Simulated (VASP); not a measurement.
A run of VASP 6.6.1 is set up as follows.

Contents of INCAR:

```
PREC = Accurate
ENCUT = 600
EDIFF = 1E-8
ISMEAR = 0
SIGMA = 0.01
LREAL = F
LASPH = T
NELM = 100
ALGO = Normal
ISIF = 3
LWAVE = F
LCHARG = F
GGA = PE
IVDW = 12
IBRION = 6
NFREE = 2
POTIM = 0.015
NSW = 1
```

The input KPOINTS:

```
Automatic mesh
0
Gamma
  12 12 12
```

Contents of POSCAR:

```
C
1.0
    1.2188634539      0.7037111432      2.8140919742
   -1.2188634539      0.7037111432      2.8140919742
    0.0000000000     -1.4074222864      2.8140919742
C
2
Direct
    0.1662215358      0.1662215358      0.1662215358
    0.8337784642      0.8337784642      0.8337784642
```

Potentials or basis: VASP PAW PBE potentials, release 64 (C).

Command:

```sh
$ cat potpaw_PBE.64/C/POTCAR > POTCAR
$ mpirun -np 1 vasp_std > vasp.out
```

Task: What does it give for the Voigt bulk modulus?

Result: 418 GPa.

Task: Estimate the highest phonon frequency at Γ.

Result: 1632 cm⁻¹.

Task: Estimate the dispersion energy per atom.

Result: -0.189 eV.

Elastic tensor in Voigt notation (GPa, in the Cartesian axes of the cell as first typed):
```
1428  325   16    7    0    0
 325 1428   16   -7    0    0
  16   16  197    0    0    0
   7   -7    0   21    0    0
   0    0    0    0   21    7
   0    0    0    0    7  552
```

Note on the elastic constants: the pressures along x, y and z are 18.2, 18.2 and 17.5 GPa, from OUTCAR's first "in kB" line. VASP's IBRION = 6 tables leave the pressure out of the nine constants of the upper-left block (C11, C12, …, C33). This is a convention, and it matters only for a stressed cell: the moduli and the test of stability need the slopes of stress against strain, which include it. So each of those nine had the mean of the pressures along its two axes added, and the others, such as C44, are unchanged. For a stress that isn't hydrostatic this is approximate, and the constants may still be off by about 0.7 GPa. That makes C11 1428 GPa in place of 1410, and the Voigt bulk modulus 418 GPa in place of 400.

Caveat: the cell is under stress, which shifts elastic constants.

Run time: the PBE+D3(BJ) elastic-constant run behind this (2 atoms in its input) took 12 min of wall time on one MPI rank of Intel Xeon Platinum 8488C (Sapphire Rapids). The host was shared, so the time is rough.
